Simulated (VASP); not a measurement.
Input of a VASP 6.6.1 run:

The input INCAR:

```
PREC = Accurate ; ENCUT = 690
EDIFF = 1E-6 ; ISMEAR = -1
SIGMA = 0.13605693000000002 ; LREAL = False
LASPH = True ; NELM = 300
ALGO = All ; ISIF = 2
LWAVE = False ; LCHARG = False
GGA = CA ; NBANDS = 14
GGA_COMPAT = False ; LMAXMIX = 6
ISEARCH = 1 ; KPAR = 4
```

The input KPOINTS:

```
Automatic mesh
0
Gamma
  14 14 14
```

POSCAR

```
Eu
1.0
   -1.6767302237      1.6767302237      1.6767302237
    1.6767302237     -1.6767302237      1.6767302237
    1.6767302237      1.6767302237     -1.6767302237
Eu
1
Direct
    0.0000000000      0.0000000000      0.0000000000
```

Potentials or basis: VASP PAW PBE potentials, release 64 (Eu).

The run is started by

```bash
$ cat potpaw_PBE.64/Eu/POTCAR > POTCAR
$ mpirun -np 4 vasp_std > vasp.out
```

Problem. Predict the pressure.

Solution. 0.2 GPa.

Problem. Predict the band gap on the k mesh.

Solution. Zero (an odd number of electrons rules out a gap without spin polarisation).

Caveat: the PAW data sets were made with another functional, which shifts forces and pressure a little; spin-orbit coupling is left out, which moves the levels of the heavy elements; semilocal functionals describe open f shells poorly, which spoils levels, moments and volumes. Spin polarisation is off, so any magnetic state and its effect on volume and gap are missing.

Timing: the LDA single point behind this took 2.3 min of wall time on 4 MPI ranks of Intel Xeon Platinum 8259CL (Skylake/Cascade Lake). The host was shared, so the time is rough.
